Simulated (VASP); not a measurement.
Here is a VASP 6.6.1 calculation.

INCAR

```
  PREC = Accurate
  ENCUT = 520
  EDIFF = 1E-7
  ISMEAR = -1
  SIGMA = 0.05
  LREAL = False
  LASPH = True
  NELM = 100
  ALGO = Normal
  ISIF = 2
  LWAVE = False
  LCHARG = True
  GGA = CA
  LELF = True
  LVHAR = True
  NBANDS = 35
```

File KPOINTS:

```
Automatic mesh
0
Gamma
  4 8 1
```

Contents of POSCAR:

```
Te2Mo
1.0
    6.3616090156      0.0000000000      0.0000000000
    0.0000000000      3.4804030600      0.0000000000
   -0.0857412231      0.0000000000     36.1758904685
Te Mo
4 2
Direct
    0.4292511000      0.7500000000      0.5407035800
    0.5707489000      0.2500000000      0.4592964200
    0.9208478700      0.2500000000      0.5565273200
    0.0791521300      0.7500000000      0.4434726800
    0.1813475600      0.2500000000      0.4974653700
    0.8186524400      0.7500000000      0.5025346300
```

Potentials or basis: VASP PAW LDA potentials, release 64 (Te, Mo_sv).

Command:

```bash
$ cat potpaw_LDA.64/Te/POTCAR potpaw_LDA.64/Mo_sv/POTCAR > POTCAR
$ mpirun -np 1 vasp_std > vasp.out
```

Q: Estimate the band gap on the k mesh.

A: Zero (bands 26 and 27 overlap by 0.18 eV).

Q: Estimate the largest force.

A: 0.430 eV/Å.

Forces in eV/Å, atoms in the order of the input:
```
Te   0.011  0.000 -0.374
Te  -0.011  0.000  0.374
Te  -0.004  0.000 -0.430
Te   0.004  0.000  0.430
Mo  -0.040  0.000 -0.011
Mo   0.040  0.000  0.011
```

Caveat: there is no dipole correction, which matters where the two faces differ; spin-orbit coupling is left out, which moves the levels of the heavy elements.

Cost: the LDA single point behind this (6 atoms in its input) took 9.6 min (wall time) on one MPI rank of AMD EPYC 9R45 (Zen 5). The host was shared with other jobs, which can slow a run.
